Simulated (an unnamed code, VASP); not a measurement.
Two plane-wave programs on RbCl

```
Rb Cl
1.0
     0.00000    3.27400    3.27400
     3.27400    0.00000    3.27400
     3.27400    3.27400    0.00000
Rb Cl
1 1
Direct
  0.00000 0.00000 0.00000
  0.46564 0.53436 0.53436
```

Change from the starting cell: one atom moved.

Alike in both runs: task single point; functional PBEsol; k mesh 6 × 6 × 6; occupations gaussian, width 0.02 eV; no spin polarisation.

```csv
,VASP,unnamed code
version,VASP 6.6.1,unnamed code
potentials or method,"VASP PAW PBE potentials, release 64 (Rb_sv, Cl), cutoff 500 eV","scalar-relativistic, plane waves, PAW"
valence electrons in the cell,16,16
```

```tsv
	VASP	unnamed code	unnamed code less VASP
gap on the k mesh at the Fermi level (eV)	4.90	4.90	+0.004
least direct gap on the mesh (eV)	4.90	4.90	+0.004
pressure (GPa)	0.3	0.3	-0.02
traceless stress, the component that is largest in VASP (GPa)	0.78	0.77	-0.012
rms of the force components (eV/Å)	0.181	0.178	-0.0032
```

VASP's potentials were made for PBE, not for PBEsol. Atom by atom the forces differ by 0.003 eV/Å (rms over components).

Time and hardware:

|  | VASP | unnamed code |
| --- | --- | --- |
| wall time | not given | 5.7 s |
| run on | 1 core | 1 thread |
| processor | Intel Xeon 8259CL | not recorded |
| launch command | `mpirun -np 1 vasp_std > vasp.out` | `dft run input.yaml --threads 1 --pin off --max-ram 1331MiB --backend cpu --events-out ev --progress --plain --runs-dir out` |

Each time is that of a single run on a host shared with other jobs, which can slow it. A time includes anything else that the run computed. The unnamed code was a development build. These times show the scale of the cost.
